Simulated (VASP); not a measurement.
A run of VASP 6.6.1:

File POSCAR:

```
PC
1.0
    0.0000000000      2.3041880000      2.3041880000
    2.3041880000      0.0000000000      2.3041880000
    2.3041880000      2.3041880000      0.0000000000
C P
1 1
Direct
    0.0000000000      0.0000000000      0.0000000000
    0.5000000000      0.5000000000      0.5000000000
```

Contents of INCAR.step1:

```
SYSTEM = PC
ALGO = Normal ; EDIFF = 1E-5
ENCUT = 660 ; GGA = PE
GGA_COMPAT = .FALSE. ; ISMEAR = -1
LASPH = .TRUE. ; LCHARG = .FALSE.
LREAL = .FALSE. ; LWAVE = .TRUE.
NBANDS = 12 ; NELM = 120
PREC = Accurate ; SIGMA = 0.025
```

INCAR.step2

```
SYSTEM = PC
ALGO = Normal ; EDIFF = 1E-6
ENCUT = 660 ; GGA_COMPAT = .FALSE.
ISIF = 2 ; ISMEAR = -1
ISTART = 1 ; LASPH = .TRUE.
LCHARG = .FALSE. ; LMIXTAU = .TRUE.
LREAL = .FALSE. ; LWAVE = .FALSE.
METAGGA = R2SCAN ; NBANDS = 12
NELM = 120 ; PREC = Accurate
SIGMA = 0.025
```

Contents of KPOINTS:

```
k-points
0
G
  7 7 7
  0 0 0
```

Potentials or basis: VASP PAW PBE potentials, release 64 (C, P).

Run with:

```console
$ cat potpaw_PBE.64/C/POTCAR potpaw_PBE.64/P/POTCAR > POTCAR
$ cp INCAR.step1 INCAR
$ mpirun -np 1 vasp_std > vasp.out
$ cp INCAR.step2 INCAR
$ mpirun -np 1 vasp_std > vasp.out
```

Hardware: 1 thread of Intel Xeon 8481C, on a shared host.

Problem. Estimate the wall time of this run.

Solution. Wall time 30 s on 1 thread of Intel Xeon 8481C (shared host), peak memory 0.15 GiB. Counts: k points 20.
